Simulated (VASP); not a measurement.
A run of VASP 6.6.1 is set up as follows.

File INCAR:

```
SYSTEM = Fe
PREC = Accurate ; ENCUT = 520
EDIFF = 1E-6 ; ISMEAR = -1
SIGMA = 0.1 ; LREAL = .FALSE.
LASPH = .TRUE. ; NELM = 100
ALGO = Normal ; ISIF = 2
LWAVE = .FALSE. ; LCHARG = .FALSE.
GGA = RP ; NBANDS = 19
```

Contents of KPOINTS:

```
Automatic mesh
0
G
  11 11 14
  0 0 0
```

POSCAR

```
Fe
1.0
    3.7243900097      0.0000000000      0.0000000000
   -1.8621950049      3.2254163620      0.0000000000
    0.0000000000      0.0000000000      2.3410398433
Fe
3
Direct
    0.0000000000      0.0000000000      0.0000000000
    0.3333333333      0.6666666667      0.5000000000
    0.6666666667      0.3333333333      0.5000000000
```

Potentials or basis: VASP PAW PBE potentials, release 64 (Fe).

Command:

```sh
$ cat potpaw_PBE.64/Fe/POTCAR > POTCAR
$ mpirun -np 1 vasp_std > vasp.out
```

Question: Predict the pressure.

Answer: 42.6 GPa.

Question: What does it give for the band gap on the k mesh?

Answer: Zero (band 12 reaches 8.99 eV, above the bottom of band 13 at 7.26 eV).

Stress tensor (GPa, compression positive):
```
43.95  0.00  0.00
 0.00 43.95  0.00
 0.00  0.00 39.76
```

Caveat: the PAW data sets were made with another functional, which shifts forces and pressure a little; the run has no spin polarisation. Spin polarisation is off, so any magnetic state and its effect on volume and gap are missing.

Cost: the RPBE single point behind this (3 atoms in its input) needed 83 s (wall time) on one MPI rank of AMD EPYC 7R43 (Zen 3). The host was shared with other jobs.
